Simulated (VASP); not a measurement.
# In4Sb3As (P-43m) in VASP: notebook, part 2 of 2

VASP 6.6.1. The steps go on from the part before.

### Step 3. Single point, PBE (31.62 Å³/atom)

This run uses another cell than the first one, of 31.62 Å³/atom.

INCAR

```
PREC = Accurate ; ENCUT = 520
EDIFF = 1E-7 ; ISMEAR = 0
SIGMA = 0.1 ; LREAL = F
LASPH = T ; NELM = 100
ALGO = Normal ; ISIF = 2
LWAVE = F ; LCHARG = F
GGA = PE ; NBANDS = 46
```

KPOINTS

```
Automatic mesh
0
Gamma
  6 6 6
```

POSCAR

```
In4Sb3As
1.0
    6.3242086822      0.0000000000      0.0000000000
    0.0000000000      6.3242086822      0.0000000000
    0.0000000000      0.0000000000      6.3242086822
In Sb As
4 3 1
Direct
    0.2411366931      0.7588633069      0.2411366931
    0.2411366931      0.2411366931      0.7588633069
    0.7588633069      0.7588633069      0.7588633069
    0.7588633069      0.2411366931      0.2411366931
    0.0000000000      0.5000000000      0.5000000000
    0.5000000000      0.5000000000      0.0000000000
    0.5000000000      0.0000000000      0.5000000000
    0.0000000000      0.0000000000      0.0000000000
```

Potentials or basis: VASP PAW PBE potentials, release 64 (In_d, Sb, As).

On the command line:

```console
cat potpaw_PBE.64/In_d/POTCAR potpaw_PBE.64/Sb/POTCAR potpaw_PBE.64/As/POTCAR > POTCAR
mpirun -np 1 vasp_std > vasp.out
```

It took 2.2 min on 1 thread of Intel Xeon 6975P-C (Granite Rapids), shared host; peak memory 0.46 GiB.

The run converged. Its results:

```
Free energy            : -28.1323 eV
Pressure               : 4.6 GPa
Largest force          : 0.008 eV/Å
Band gap on the k mesh : zero (filled and empty bands touch)
```

Forces on the atoms (eV/Å):
```
In   0.005 -0.005  0.005
In   0.005  0.005 -0.005
In  -0.005 -0.005 -0.005
In  -0.005  0.005  0.005
Sb   0.000  0.000  0.000
Sb   0.000  0.000  0.000
Sb   0.000  0.000  0.000
As   0.000  0.000  0.000
```

Levels at points of the mesh, in eV from the Fermi level:
```
           k point  band 34  band 35  band 36  band 37  band 38  band 39
(0.00, 0.00, 0.00)    -0.25    -0.03    -0.03    -0.03     1.22     1.22
(0.50, 0.00, 0.00)    -1.71    -1.34    -1.34     1.56     1.68     2.43
(0.50, 0.50, 0.00)    -1.35    -1.06    -0.84     1.76     2.05     2.34
(0.50, 0.50, 0.50)    -0.97    -0.79    -0.79     0.04     0.80     0.80
```

Caveat: the cell stands under pressure; semilocal functionals underestimate gaps, and a narrow one can read as zero; spin-orbit coupling is left out, which moves the levels of the heavy elements.

### Step 4. Single point, PBE (32.66 Å³/atom)

This run uses another cell than the first one, of 32.66 Å³/atom.

INCAR

```
PREC     = Accurate       # precision mode
ENCUT    = 520            # plane-wave cutoff, eV
EDIFF    = 1E-6           # SCF threshold, eV
ISMEAR   = 0              # smearing method
SIGMA    = 0.1            # smearing width, eV
LREAL    = False          # projectors in reciprocal space
LASPH    = True           # aspherical terms in the spheres
NELM     = 60             # most SCF steps
ALGO     = Normal         # electronic algorithm
ISIF     = 2              # what is computed and relaxed
LWAVE    = False          # write WAVECAR
LCHARG   = True           # write CHGCAR
GGA      = PE             # functional
LELF     = True           # ELF
LVHAR    = True         
NBANDS   = 46             # bands
```

KPOINTS

```
regular mesh
0
Gamma
  6 6 6
```

POSCAR

```
In4Sb3As
1.0
    6.3929554669      0.0000000000      0.0000000000
    0.0000000000      6.3929554669      0.0000000000
    0.0000000000      0.0000000000      6.3929554669
In Sb As
4 3 1
Direct
    0.2414222608      0.7585777392      0.2414222608
    0.2414222608      0.2414222608      0.7585777392
    0.7585777392      0.7585777392      0.7585777392
    0.7585777392      0.2414222608      0.2414222608
    0.0000000000      0.5000000000      0.5000000000
    0.5000000000      0.5000000000      0.0000000000
    0.5000000000      0.0000000000      0.5000000000
    0.0000000000      0.0000000000      0.0000000000
```

On the command line:

```console
cat potpaw_PBE.64/In_d/POTCAR potpaw_PBE.64/Sb/POTCAR potpaw_PBE.64/As/POTCAR > POTCAR
mpirun -np 1 vasp_std > vasp.out
```

Wall time 2.3 min (1 thread of Intel Xeon 6975P-C (Granite Rapids), shared host); peak memory 0.46 GiB.

It converged, with:

| Property | Result |
| --- | --- |
| Free energy | -28.3239 eV |
| Pressure | 2.8 GPa |
| Largest force | 0.008 eV/Å |
| Band gap on the k mesh | zero (filled and empty bands touch) |

Forces on the atoms (eV/Å):
```
In  -0.005  0.005 -0.005
In  -0.005 -0.005  0.005
In   0.005  0.005  0.005
In   0.005 -0.005 -0.005
Sb   0.000  0.000  0.000
Sb   0.000  0.000  0.000
Sb   0.000  0.000  0.000
As   0.000  0.000  0.000
```

Levels at points of the mesh, in eV from the Fermi level:
```csv
k point,band 33,band 34,band 35,band 36,band 37,band 38,band 39,band 40
"(0.00, 0.00, 0.00)",-2.22,-0.40,-0.03,-0.03,-0.03,1.29,1.29,1.43
"(0.50, 0.00, 0.00)",-1.62,-1.62,-1.28,-1.28,1.58,1.72,2.36,2.55
"(0.50, 0.50, 0.00)",-1.28,-1.28,-1.00,-0.80,1.73,1.99,2.28,2.28
"(0.50, 0.50, 0.50)",-0.92,-0.92,-0.76,-0.76,0.02,0.74,0.74,0.74
```

Caveat: semilocal functionals underestimate gaps, and a narrow one can read as zero; spin-orbit coupling is left out, which moves the levels of the heavy elements.

### Step 5. Single point, PBE (33.70 Å³/atom)

This run uses another cell than the first one, of 33.70 Å³/atom.

INCAR

```
PREC = Accurate ; ENCUT = 520
EDIFF = 1E-6 ; ISMEAR = 0
SIGMA = 0.1 ; LREAL = False
LASPH = True ; NELM = 80
ALGO = Normal ; ISIF = 2
LWAVE = False ; LCHARG = False
GGA = PE ; NBANDS = 46
```

KPOINTS

```
Automatic mesh
0
Gamma
  6 6 6
```

POSCAR: that of step 4 with these lines changed.

```diff
@@ -2,5 +2,5 @@
 1.0
-    6.3929554669      0.0000000000      0.0000000000
-    0.0000000000      6.3929554669      0.0000000000
-    0.0000000000      0.0000000000      6.3929554669
+    6.4602546806      0.0000000000      0.0000000000
+    0.0000000000      6.4602546806      0.0000000000
+    0.0000000000      0.0000000000      6.4602546806
 In Sb As
```

On the command line:

```console
cat potpaw_PBE.64/In_d/POTCAR potpaw_PBE.64/Sb/POTCAR potpaw_PBE.64/As/POTCAR > POTCAR
mpirun -np 1 vasp_std > vasp.out
```

Run time: 2.2 min. Hardware: 1 thread of Intel Xeon 6975P-C (Granite Rapids), shared host; peak memory 0.47 GiB.

The run converged. Its results:

| Property | Result |
| --- | --- |
| Free energy | -28.4286 eV |
| Pressure | 1.2 GPa |
| Largest force | 0.007 eV/Å |
| Band gap on the k mesh | zero (filled and empty bands touch) |

Forces in eV/Å, atoms in the order of the input:
```
In   0.004 -0.004  0.004
In   0.004  0.004 -0.004
In  -0.004 -0.004 -0.004
In  -0.004  0.004  0.004
Sb   0.000  0.000  0.000
Sb   0.000  0.000  0.000
Sb   0.000  0.000  0.000
As   0.000  0.000  0.000
```

Levels at points of the mesh, in eV from the Fermi level:
```tsv
k point	band 34	band 35	band 36	band 37	band 38	band 39
(0.00, 0.00, 0.00)	-0.55	-0.02	-0.02	-0.02	1.34	1.34
(0.50, 0.00, 0.00)	-1.55	-1.21	-1.21	1.59	1.76	2.29
(0.50, 0.50, 0.00)	-1.22	-0.96	-0.76	1.69	1.92	2.21
(0.50, 0.50, 0.50)	-0.88	-0.71	-0.71	-0.01	0.67	0.67
```

Caveat: semilocal functionals underestimate gaps, and a narrow one can read as zero; spin-orbit coupling is left out, which moves the levels of the heavy elements.

### Step 6. Relaxation of the atoms, PBE (33.70 Å³/atom)

This run uses another cell than the first one, of 33.70 Å³/atom.

INCAR

```
  ALGO = Fast
  EDIFF = 1E-7
  EDIFFG = -0.01
  ENCUT = 520
  GGA = PE
  IBRION = 2
  ISIF = 2
  ISMEAR = 0
  KPAR = 4
  LASPH = True
  LCHARG = False
  LREAL = False
  LWAVE = False
  NELM = 100
  NSW = 50
  PREC = Accurate
  SIGMA = 0.1
```

KPOINTS

```
k-points
0
Gamma
  6 6 6
```

POSCAR

```
In4Sb3As
1.0
    6.4602546806      0.0000000000      0.0000000000
    0.0000000000      6.4602546806      0.0000000000
    0.0000000000      0.0000000000      6.4602546806
In Sb As
4 3 1
Direct
    0.2416650000      0.7583350000      0.2416650000
    0.2416650000      0.2416650000      0.7583350000
    0.7583350000      0.7583350000      0.7583350000
    0.7583350000      0.2416650000      0.2416650000
    0.0000000000      0.5000000000      0.5000000000
    0.5000000000      0.5000000000      0.0000000000
    0.5000000000      0.0000000000      0.5000000000
    0.0000000000      0.0000000000      0.0000000000
```

Potentials or basis: VASP PAW PBE potentials, release 64 (In_d, Sb, As).

On the command line:

```console
cat potpaw_PBE.64/In_d/POTCAR potpaw_PBE.64/Sb/POTCAR potpaw_PBE.64/As/POTCAR > POTCAR
mpirun -np 4 vasp_std > vasp.out
```

It took 2.9 min on 4 MPI ranks of Oxide Virtual Turin-like, shared host; peak memory 0.46 GiB.

The run converged. Its results:

```
Free energy                  : -28.4286 eV
Energy gained by relaxing    : 0.0 meV/atom
Ionic steps                  : 2
Pressure after relaxing      : 1.2 GPa
Largest force after relaxing : 0.009 eV/Å
Band gap on the k mesh       : zero (filled and empty bands touch)
```

Forces in eV/Å, atoms in the order of the input:
```
In  -0.005  0.005 -0.005
In  -0.005 -0.005  0.005
In   0.005  0.005  0.005
In   0.005 -0.005 -0.005
Sb   0.000  0.000  0.000
Sb   0.000  0.000  0.000
Sb   0.000  0.000  0.000
As   0.000  0.000  0.000
```

Final structure:
```
In Sb As
1.0
     6.46025    0.00000    0.00000
     0.00000    6.46025    0.00000
     0.00000    0.00000    6.46025
In Sb As
4 3 1
Direct
  0.24159 0.75841 0.24159
  0.24159 0.24159 0.75841
  0.75841 0.75841 0.75841
  0.75841 0.24159 0.24159
  0.00000 0.50000 0.50000
  0.50000 0.50000 0.00000
  0.50000 0.00000 0.50000
  0.00000 0.00000 0.00000
```

Levels at points of the mesh, in eV from the Fermi level:
| k point | band 34 | band 35 | band 36 | band 37 | band 38 | band 39 |
| --- | --- | --- | --- | --- | --- | --- |
| (0.00, 0.00, 0.00) | -0.55 | -0.02 | -0.02 | -0.02 | 1.35 | 1.35 |
| (0.50, 0.00, 0.00) | -1.54 | -1.21 | -1.21 | 1.59 | 1.75 | 2.29 |
| (0.50, 0.50, 0.00) | -1.22 | -0.96 | -0.77 | 1.69 | 1.93 | 2.21 |
| (0.50, 0.50, 0.50) | -0.88 | -0.72 | -0.72 | -0.01 | 0.67 | 0.67 |

Caveat: semilocal functionals underestimate gaps, and a narrow one can read as zero; spin-orbit coupling is left out, which moves the levels of the heavy elements.

### Step 7. Summary

```csv
task,cell,gap on the mesh (eV),pressure (GPa),largest force (eV/Å)
single point,"a = 6.254 Å, 8 atoms, atomic positions A",none,6.8,0.01
single point,"a = 6.324 Å, 8 atoms, atomic positions B",none,4.6,0.01
single point,"a = 6.393 Å, 8 atoms, atomic positions C",none,2.8,0.01
single point,"a = 6.460 Å, 8 atoms, atomic positions C",none,1.2,0.01
relaxation of the atoms,"atoms relaxed from a = 6.460 Å, 8 atoms, atomic positions D",none,1.2,0.01
```

Alike in all rows: level PBE; potentials or basis VASP PAW PBE potentials, release 64 (In_d, Sb, As); no spin polarisation; k mesh 6 × 6 × 6; cutoff (eV) 520; smearing gaussian 0.1 eV.

Caveats: semilocal functionals underestimate gaps, and a narrow one can read as zero; spin-orbit coupling is left out, which moves the levels of the heavy elements; the cell stands under pressure (at least some runs).

Absolute energies hang on the potentials; compare differences alone.
